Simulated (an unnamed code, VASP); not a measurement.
One calculation of MgO, two programs

```
Mg O
1.0
     0.00000    2.13515    2.13515
     2.13515    0.00000    2.13515
     2.13515    2.13515    0.00000
Mg O
1 1
Direct
  0.00000 0.00000 0.00000
  0.54684 0.45316 0.45316
```

Alike in both runs: task single point; functional r2SCAN; k mesh 10 × 10 × 10; occupations gaussian, width 0.05 eV; no spin polarisation.

```csv
,VASP,unnamed code
version,VASP 6.6.1,unnamed code
potentials or method,"VASP PAW PBE potentials, release 64 (Mg_sv, O)","scalar-relativistic, plane waves, PAW"
plane-wave cutoff (eV),920,500
valence electrons in the cell,16,16
```

|  | VASP | unnamed code | unnamed code less VASP |
| --- | --- | --- | --- |
| gap on the k mesh at the Fermi level (eV) | 5.23 | 5.21 | -0.017 |
| least direct gap on the mesh (eV) | 5.23 | 5.21 | -0.017 |
| pressure (GPa) | -2.9 | -3.5 | -0.61 |
| traceless stress, the component that is largest in VASP (GPa) | 8.67 | 8.51 | -0.163 |
| rms of the force components (eV/Å) | 0.700 | 0.679 | -0.0215 |

VASP's potentials were made for PBE, not for r2SCAN. Atom by atom the forces differ by 0.021 eV/Å (rms over components).

Cost of the runs:

- unnamed code: 8.1 s of wall time on 1 thread of an Intel Xeon at 2.5 GHz (Skylake/Cascade Lake), started by `dft run input.yaml --threads 1 --pin off --max-ram 2560MiB --backend cpu --events-out ev --progress --plain --runs-dir out`.

Each time is that of a single run on a shared host, so it is rough. A run may also have computed things that aren't shown. The unnamed code was a development build. These times show the scale of the cost.
